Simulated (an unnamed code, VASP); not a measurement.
HfBr in VASP and in the unnamed code

```
Hf Br
1.0
     2.12626   -2.34594    0.00000
     2.12626    2.34594    0.00000
     0.00000    0.00000    5.35670
Hf Br
1 1
Cartesian
  0.0000 0.0000 2.6784
  2.1263 0.0000 0.0000
```

Alike in both runs: task relaxation of cell and atoms; functional PBE; k mesh 6 × 6 × 4; occupations gaussian, width 0.1 eV; no spin polarisation.

|  | VASP | unnamed code |
| --- | --- | --- |
| version | VASP 6.6.1 | unnamed code |
| potentials or method | VASP PAW PBE potentials, release 64 (Hf_pv, Br), cutoff 600 eV | scalar-relativistic, plane waves, PAW |
| valence electrons in the cell | 17 | 33 |

```tsv
	VASP	unnamed code	unnamed code less VASP
gap on the k mesh at the Fermi level, each at its own relaxed structure (eV)	none	none	-
relaxed volume (Å³/atom)	22.50	22.62	+0.119
relaxed cell length with the largest relative difference (Å)	4.717	4.734	+0.0168
```

A gap of «none» marks a metal or a gap that the smearing closes. VASP's potentials hold 17 valence electrons a cell and the unnamed code's 33, so a difference there can come from the potentials and not from the codes.

Neither program's run includes spin-orbit coupling. Noted on VASP's run: the volume moved by over 15 %.

How long it took:

|  | VASP | unnamed code |
| --- | --- | --- |
| wall time | not given | 14 s |
| run on | 1 core | 1 thread |
| processor | AMD EPYC 9R45 (Zen 5) | AMD EPYC 9R45 (Zen 5) |
| launch command | `mpirun -np 1 vasp_std > vasp.out` | `dft run input.yaml --threads 1 --pin off --max-ram 2048MiB --backend cpu --events-out ev --progress --plain --runs-dir out` |

Each run was timed once on a shared host, so it is rough. The unnamed code's time covers its whole relaxation, of 14 steps. The unnamed code was a development build.
